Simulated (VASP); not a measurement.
Wanted: the native input for a VASP 6.6.1 run.

| Property | Result |
| --- | --- |
| Task | relaxation of cell and atoms |
| Functional | PBE |
| Potentials or basis | VASP PAW PBE potentials, release 64 (Rh_pv) |
| Cutoff | 600 eV |
| k mesh | 18 × 18 × 22 |
| Occupations | gaussian, width 0.1 eV |
| Spin | no spin polarisation |
| Dipole correction | no |
| Further INCAR settings | ALGO = Fast; EDIFF = 1e-06; IBRION = 2; EDIFFG = -0.01; NSW = 100; ISIF = 3 |

The structure of Rh lies in POSCAR:

```
Rh
1.0
    4.2662804299      0.0000000000      0.0000000000
   -2.1331402150      3.6947072320      0.0000000000
    0.0000000000      0.0000000000      2.4850426171
Rh
2
Direct
    0.3333333333      0.6666666667      0.5000000000
    0.6666666667      0.3333333333      0.5000000000
```

The cell was generated, and may not be a known phase.

These files were run (other wordings do the same):

INCAR

```
SYSTEM = Rh
  ALGO = Fast
  EDIFF = 1E-6
  EDIFFG = -0.01
  ENCUT = 600
  GGA = PE
  IBRION = 2
  ISIF = 3
  ISMEAR = 0
  LASPH = .TRUE.
  LCHARG = .FALSE.
  LREAL = .FALSE.
  LWAVE = .FALSE.
  NELM = 80
  NSW = 100
  PREC = Accurate
  SIGMA = 0.1
```

KPOINTS

```
k-points
0
G
  18 18 22
  0 0 0
```

Potentials or basis: VASP PAW PBE potentials, release 64 (Rh_pv).

Command:

```bash
$ cat potpaw_PBE.64/Rh_pv/POTCAR > POTCAR
$ mpirun -np 1 vasp_std > vasp.out
```

It gave:

```
Relaxed volume                        : 19.57 Å³/atom
Relaxed cell                          : a = 4.262 Å, b = 4.262 Å, c = 2.487 Å, α = 90.00°, β = 90.00°, γ = 120.00°
Space group after relaxing (to 0.1 Å) : P6/mmm (No. 191)
Energy gained by relaxing             : 0.0 meV/atom
Ionic steps                           : 5
Pressure after relaxing               : 0.0 GPa
Band gap on the k mesh                : zero (bands 15 and 16 overlap by 1.97 eV)
```

Run time: 12 min on 1 thread of Intel(R) Xeon(R) Platinum 8259CL CPU @ 2.50GHz (Skylake/Cascade Lake), on a shared host, peak memory 0.43 GiB.
